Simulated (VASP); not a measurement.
# CO (P1) in VASP: single point with LDA

Aim: the single point of CO with LDA.

Program: VASP 6.6.1. These are calculated values, not measurements. Logs are shortened: lines on timing, memory, paths and dates and some standing lists are left out, and cuts for length are marked.

## Step 1: The cell of the first run

The typed cell holds 8 atoms: a = 5.649 Å, b = 5.631 Å, c = 5.766 Å, α = 90.74°, β = 90.75°, γ = 87.45°.

## Step 2: Single point, LDA

Contents of POSCAR:

```
CO
1.0
    5.6473029200      0.1253854500     -0.0368834000
    0.1253854500      5.6295529500     -0.0365754400
   -0.0368834000     -0.0365754400      5.7655360800
C O
4 4
Direct
    0.9656988500      0.9545533500      0.9612269500
    0.5372352700      0.0403578800      0.4551670400
    0.4652425300      0.5405087100      0.0397909600
    0.0436297800      0.4515035800      0.5422280000
    0.0695715700      0.0778895900      0.0718658600
    0.4362267900      0.9352847700      0.5712363300
    0.5771279800      0.4332353500      0.9263576100
    0.9255068900      0.5725234000      0.4490960200
```

Contents of INCAR.step1:

```
SYSTEM = CO
ALGO = Normal ; EDIFF = 1E-6
ENCUT = 520 ; ISIF = 2
ISMEAR = -1 ; LASPH = .True.
LCHARG = .True. ; LREAL = .False.
LWAVE = .False. ; NBANDS = 30
NELM = 100 ; PREC = Accurate
SIGMA = 0.1
```

Contents of KPOINTS.step1:

```
Automatic mesh
0
Gamma
  3 3 3
  0.5 0 0
```

Contents of INCAR.step2:

```
SYSTEM = CO
ALGO = Normal ; EDIFF = 1E-6
ENCUT = 520 ; ICHARG = 11
ISIF = 2 ; ISMEAR = -5
LASPH = .True. ; LCHARG = .False.
LORBIT = 10 ; LREAL = .False.
LWAVE = .False. ; NBANDS = 30
NEDOS = 1001 ; NELM = 100
PREC = Accurate ; SIGMA = 0.1
```

Contents of KPOINTS.step2:

```
k-points
0
Gamma
  5 5 5
  0 0 0
```

Potentials or basis: VASP PAW LDA potentials, release 64 (C, O).

The run is started by

```sh
$ cat potpaw_LDA.64/C/POTCAR potpaw_LDA.64/O/POTCAR > POTCAR
$ cp INCAR.step1 INCAR
$ cp KPOINTS.step1 KPOINTS
$ mpirun -np 1 vasp_std > vasp.out
$ cp INCAR.step2 INCAR
$ cp KPOINTS.step2 KPOINTS
$ mpirun -np 1 vasp_std > vasp.out
```

OUTCAR:

```text
SYSTEM = CO
   EDIFF = 1E-6
   ENCUT = 520
   ICHARG = 11
   ISIF = 2
   ISMEAR = -5
   LASPH = .True.
   LORBIT = 10
   LREAL = .False.
   NELM = 100
   PREC = Accurate

 ion  position               nearest neighbor table
   1  0.966  0.955  0.961-   5 1.12
   2  0.537  0.040  0.455-   6 1.08
   3  0.465  0.541  0.040-   7 1.08
   4  0.044  0.452  0.542-   8 1.08
   5  0.070  0.078  0.072-   1 1.12
   6  0.436  0.935  0.571-   2 1.08
   7  0.577  0.433  0.926-   3 1.08
   8  0.926  0.573  0.449-   4 1.08

  LATTYP: Found a triclinic cell.
 ALAT       =     5.6488151117
 B/A-ratio  =     1.3802238888
 C/A-ratio  =     1.0207043337
 COS(alpha) =     0.0000917679
 COS(beta)  =     0.0130651935
 COS(gamma) =     0.6923846359

  Lattice vectors:

 A1 = (   5.6473029200,   0.1253854500,  -0.0368834000)
 A2 = (   5.5219174700,  -5.5041675000,  -0.0003079600)
 A3 = (   0.0368834000,   0.0365754400,  -5.7655360800)

Analysis of symmetry for initial positions (statically):
=====================================================================
 Subroutine PRICEL returns:
 Original cell was already a primitive cell.

 Routine SETGRP: Setting up the symmetry group for a
 triclinic supercell.

 Subroutine GETGRP returns: Found  1 space group operations
 (whereof  1 operations were pure point group operations)
 out of a pool of  2 trial point group operations.

The static configuration has the point symmetry C_1 .

Analysis of symmetry for dynamics (positions and initial velocities):
=====================================================================
 Subroutine PRICEL returns:
 Original cell was already a primitive cell.

 Routine SETGRP: Setting up the symmetry group for a
 triclinic supercell.

 Subroutine GETGRP returns: Found  1 space group operations
 (whereof  1 operations were pure point group operations)
 out of a pool of  2 trial point group operations.

The dynamic configuration has the point symmetry C_1 .

 Subroutine INISYM returns: Found  1 space group operations
 (whereof  1 operations are pure point group operations),
 and found     1 'primitive' translations

----------------------------------------------------------------------------------------

                                     Primitive cell

  volume of cell :     183.1912

  direct lattice vectors                    reciprocal lattice vectors
     5.647302920  0.125385450 -0.036883400     0.177170372 -0.003938864  0.001108410
     0.125385450  5.629552950 -0.036575440    -0.003938864  0.177728889  0.001102280
    -0.036883400 -0.036575440  5.765536080     0.001108410  0.001102280  0.173458493

  length of vectors
     5.648815112  5.631067900  5.765770065     0.177217617  0.177775948  0.173465536

  position of ions in fractional coordinates (direct lattice)
     0.965698850  0.954553350  0.961226950
     0.537235270  0.040357880  0.455167040
     0.465242530  0.540508710  0.039790960
     0.043629780  0.451503580  0.542228000
     0.069571570  0.077889590  0.071865860
     0.436226790  0.935284770  0.571236330
     0.577127980  0.433235350  0.926357610
     0.925506890  0.572523400  0.449096020

  ion indices of the primitive-cell ions
   primitive index   ion index
                 1           1
                 2           2
                 3           3
                 4           4
                 5           5
                 6           6
                 7           7
                 8           8

----------------------------------------------------------------------------------------

 KPOINTS: k-points

Automatic generation of k-mesh.
 Grid dimensions read from file:
 generate k-points for:    5    5    5

 Generating k-lattice:

  Cartesian coordinates                     Fractional coordinates (reciprocal lattice)
     0.035434074 -0.000787773  0.000221682     0.200000000 -0.000000000 -0.000000000
    -0.000787773  0.035545778  0.000220456     0.000000000  0.200000000  0.000000000
     0.000221682  0.000220456  0.034691699    -0.000000000  0.000000000  0.200000000

  Length of vectors
     0.035443523  0.035555190  0.034693107

  Shift w.r.t. Gamma in fractional coordinates (k-lattice)
     0.000000000  0.000000000  0.000000000

 TETIRR: Found    372 inequivalent tetrahedra from      750

 Subroutine IBZKPT returns following result:
 ===========================================

 Found     63 irreducible k-points:

 Following reciprocal coordinates:
            Coordinates               Weight
  0.000000  0.000000  0.000000      1.000000
  0.200000  0.000000  0.000000      2.000000
  0.400000 -0.000000  0.000000      2.000000
 -0.000000  0.200000  0.000000      2.000000
  0.200000  0.200000  0.000000      2.000000
  0.400000  0.200000  0.000000      2.000000
[... 16 lines left out ...]
 -0.200000  0.200000  0.200000      2.000000
 -0.000000  0.400000  0.200000      2.000000
 [... further k-points ...]
   k-points           NKPTS =     63   k-points in BZ     NKDIM =     63   number of bands    NBANDS=     30
   number of dos      NEDOS =   1001   number of ions     NIONS =      8
   total plane-waves  NPLWV =  84672
   dimension x,y,z NGX =    42 NGY =   42 NGZ =   48
   dimension x,y,z NGXF=    84 NGYF=   84 NGZF=   96
   ions per type =               4   4
   NGX,Y,Z   is equivalent  to a cutoff of  12.36, 12.40, 13.84 a.u.
   NGXF,Y,Z  is equivalent  to a cutoff of  24.72, 24.80, 27.68 a.u.
 SYSTEM =  CO
   PREC   = accura    normal or accurate (medium, high low for compatibility)
   ISTART =      0    job   : 0-new  1-cont  2-samecut
   ICHARG =     11    charge: 1-file 2-atom 10-const
   ISPIN  =      1    spin polarized calculation?
   LNONCOLLINEAR =      F non collinear calculations
   LSORBIT =      F    spin-orbit coupling
   LASPH  =      T    aspherical Exc in radial PAW
   ENCUT  =  520.0 eV  38.22 Ry    6.18 a.u.  10.50 10.47 10.72*2*pi/ulx,y,z
   NELM   =    100;   NELMIN=  2; NELMDL=  0     # of ELM steps
   EDIFF  = 0.1E-05   stopping-criterion for ELM
   LREAL  =      F    real-space projection
   EDIFFG = 0.1E-04   stopping-criterion for IOM
   NSW    =      0    number of steps for IOM
   IBRION =     -1    ionic relax: 0-MD 1-quasi-New 2-CG
   NFREE  =      0    steps in history (QN), initial steepest desc. (CG)
   ISIF   =      2    stress and relaxation
   ISYM   =      2    0-nonsym 1-usesym 2-fastsym
   POTIM  = 0.5000    time-step for ionic-motion
   TEBEG  =    0.0;   TEEND  =   0.0 temperature during run
   PSTRESS=    0.0 pullay stress
   NELECT =      40.0000    total number of electrons
   NUPDOWN=      -1.0000    fix difference up-down
   EMIN   =  10.00;   EMAX   =-10.00  energy-range for DOS
   EFERMI =   0.00;   METHOD = LEGACY
   ISMEAR =    -5;   SIGMA  =   0.10  broadening in eV -4-tet -1-fermi 0-gaus
   EFERMI_NEDOS =   21; number of points for ismear=-14 and -15
   IALGO  =     38    algorithm
   IMIX   =      4    mixing-type and parameters
     AMIX     =   0.40;   BMIX     =  1.00
     AMIX_MAG =   1.60;   BMIX_MAG =  1.00
  volume/ion in A,a.u.               =      22.90       154.53
  Fermi-wavevector in a.u.,A,eV,Ry     =   0.985810  1.862911 13.222437  0.971822
  Thomas-Fermi vector in A             =   2.117145
   LORBIT       =     10    0 simple, 1 ext, 2 COOP (PROOUT), +10 PAW based schemes
   GGA     = CA    functional components
   LHFCALC =     F    Hartree Fock is set to
   AEXX    =    0.0000 exact exchange contribution
   IVDW    =     0    specifies the selected vdW correction
   LEPSILON=     F    determine dielectric tensor
   LRPA    =     F    only Hartree local field effects (RPA)
 non-spin polarized calculation
 Fermi weights with tetrahedron method with Bloechl corrections
  energy-cutoff  :      520.00
  volume of cell :      183.19
 maximum number of plane-waves:      4959
 NGX is ok and might be reduce to    42

 number of electron      40.0000010 magnetization

 Free energy of the ion-electron system (eV)
  ---------------------------------------------------
  ext. energy  EPLUGINS =         0.00000000
  ---------------------------------------------------
  free energy    TOTEN  =       -62.04008912 eV

  energy without entropy =      -62.04008912  energy(sigma->0) =      -62.04008912

 E-fermi :  -5.2559     XC(G=0):  -6.9191

 val. band max:       -5.2593930340   @ k =   0.0000   0.0000   0.4000
 cond. band min:       0.6699047502   @ k =   0.2000  -0.0000   0.2000
 fundamental gap:      5.9292977842
 Fermi energy:        -5.2558987934

 k-point     1 :       0.0000    0.0000    0.0000
  band No.  band energies     occupation
      1     -26.8103      2.00000
      2     -26.7868      2.00000
      3     -26.6481      2.00000
      4     -26.1696      2.00000
      5     -10.7575      2.00000
      6     -10.7387      2.00000
[... 22 lines left out ...]
     29       4.3607      0.00000
     30       6.2309      0.00000

 k-point     2 :       0.2000    0.0000    0.0000
  band No.  band energies     occupation
      1     -26.8089      2.00000
      2     -26.7878      2.00000
      3     -26.6483      2.00000
      4     -26.1697      2.00000
      5     -10.7567      2.00000
      6     -10.7341      2.00000
[... 22 lines left out ...]
     29       4.3964      0.00000
     30       5.5898      0.00000

 k-point     3 :       0.4000   -0.0000    0.0000
  band No.  band energies     occupation
      1     -26.8064      2.00000
      2     -26.7896      2.00000
      3     -26.6488      2.00000
      4     -26.1699      2.00000
      5     -10.7544      2.00000
      6     -10.7291      2.00000
[... 22 lines left out ...]
     29       4.5903      0.00000
     30       5.0051      0.00000

 k-point     4 :      -0.0000    0.2000    0.0000
  band No.  band energies     occupation
      1     -26.8096      2.00000
      2     -26.7869      2.00000
      3     -26.6485      2.00000
      4     -26.1697      2.00000
      5     -10.7571      2.00000
      6     -10.7345      2.00000
[... 22 lines left out ...]
     29       4.3869      0.00000
     30       5.5929      0.00000

 k-point     5 :       0.2000    0.2000    0.0000
  band No.  band energies     occupation
      1     -26.8084      2.00000
      2     -26.7880      2.00000
      3     -26.6486      2.00000
      4     -26.1698      2.00000
      5     -10.7553      2.00000
      6     -10.7299      2.00000
[... 22 lines left out ...]
     29       4.4280      0.00000
     30       5.3830      0.00000
[... 526 lines left out ...]
     29       4.7038      0.00000
     30       4.9385      0.00000

 k-point    22 :      -0.4000    0.2000    0.2000
  band No.  band energies     occupation
      1     -26.8045      2.00000
      2     -26.7908      2.00000
      3     -26.6490      2.00000
      4     -26.1699      2.00000
      5     -10.7484      2.00000
      6     -10.7293      2.00000
[... 22 lines left out ...]
     29       4.6280      0.00000
     30       5.0152      0.00000

 k-point    23 :      -0.2000    0.2000    0.2000
  band No.  band energies     occupation
      1     -26.8065      2.00000
      2     -26.7894      2.00000
      3     -26.6488      2.00000
      4     -26.1699      2.00000
      5     -10.7517      2.00000
      6     -10.7315      2.00000
[... 22 lines left out ...]
     29       4.4524      0.00000
     30       5.2665      0.00000

 k-point    24 :      -0.0000    0.4000    0.2000
  band No.  band energies     occupation
      1     -26.8065      2.00000
      2     -26.7891      2.00000
      3     -26.6491      2.00000
      4     -26.1700      2.00000
      5     -10.7500      2.00000
      6     -10.7296      2.00000
[... 22 lines left out ...]
     29       4.5971      0.00000
     30       4.9489      0.00000

 [... further k-points ...]

------------------------ aborting loop because EDIFF is reached ----------------------------------------

  FORCE on cell =-STRESS in cart. coord.  units (eV):
  Direction    XX          YY          ZZ          XY          YZ          ZX
  --------------------------------------------------------------------------------------
  -------------------------------------------------------------------------------------
  Total        8.7018874      9.0376383      8.7825012     -3.1787623     -1.7494479     -2.3854626
  in kB       76.1060949     79.0425485     76.8111369    -27.8012315    -15.3005479    -20.8630876
  external PRESSURE =      77.3199268 kB  Pullay stress =       0.0000000 kB

 VOLUME and BASIS-vectors are now :
 -----------------------------------------------------------------------------
  energy-cutoff  :      520.00
  volume of cell :      183.19
      direct lattice vectors                 reciprocal lattice vectors
     5.647302920  0.125385450 -0.036883400     0.177170372 -0.003938864  0.001108410
     0.125385450  5.629552950 -0.036575440    -0.003938864  0.177728889  0.001102280
    -0.036883400 -0.036575440  5.765536080     0.001108410  0.001102280  0.173458493

 POSITION                                       TOTAL-FORCE (eV/Angst)
 -----------------------------------------------------------------------------------
      5.53783      5.45964      5.47146        -1.211712     -1.433777     -1.277719
      3.02220      0.27791      2.60299         4.027560      4.175774     -4.644113
      2.69367      3.09970      0.19249        -5.017059      4.713483      5.263238
      0.28300      2.52740      3.10811         5.264941     -5.435098      4.367254
      0.40001      0.44458      0.40893         1.222490      1.442117      1.289398
      2.55971      5.29904      3.24319        -4.032368     -4.183159      4.644850
      3.27937      2.47740      5.30382         5.015541     -4.719824     -5.263990
      5.28184      3.32267      2.53420        -5.269393      5.440484     -4.378919
 -----------------------------------------------------------------------------------
    total drift:                               -0.001039     -0.000498     -0.000513

  FREE ENERGIE OF THE ION-ELECTRON SYSTEM (eV)
  ---------------------------------------------------
  free  energy   TOTEN  =       -62.0400891234 eV

  energy  without entropy=      -62.0400891234  energy(sigma->0) =      -62.04008912

 total charge

# of ion       s       p       d       tot
------------------------------------------
    1        1.030   1.490   0.000   2.520
    2        1.043   1.567   0.000   2.610
    3        1.046   1.583   0.000   2.629
    4        1.046   1.585   0.000   2.631
    5        1.624   3.567   0.000   5.191
    6        1.634   3.621   0.000   5.255
    7        1.636   3.632   0.000   5.268
    8        1.637   3.633   0.000   5.269
--------------------------------------------------
tot         10.696  20.677   0.000  31.373
```

It took 5 min on 1 thread of Intel Xeon 8481C, shared host; peak memory 0.37 GiB.

Results:

- Valence electrons inside the program's atomic spheres: C 2.52, 2.61, 2.63 (each value once); O 5.19, 5.25, 5.27 (each value once)

Levels at points of the mesh, in eV from the valence-band top:
```csv
k point,band 16,band 17,band 18,band 19,band 20,band 21,band 22,band 23,band 24,band 25
"(0.00, 0.00, 0.00)",-3.47,-1.26,-0.17,-0.10,-0.04,6.11,6.13,6.25,6.88,6.97
```
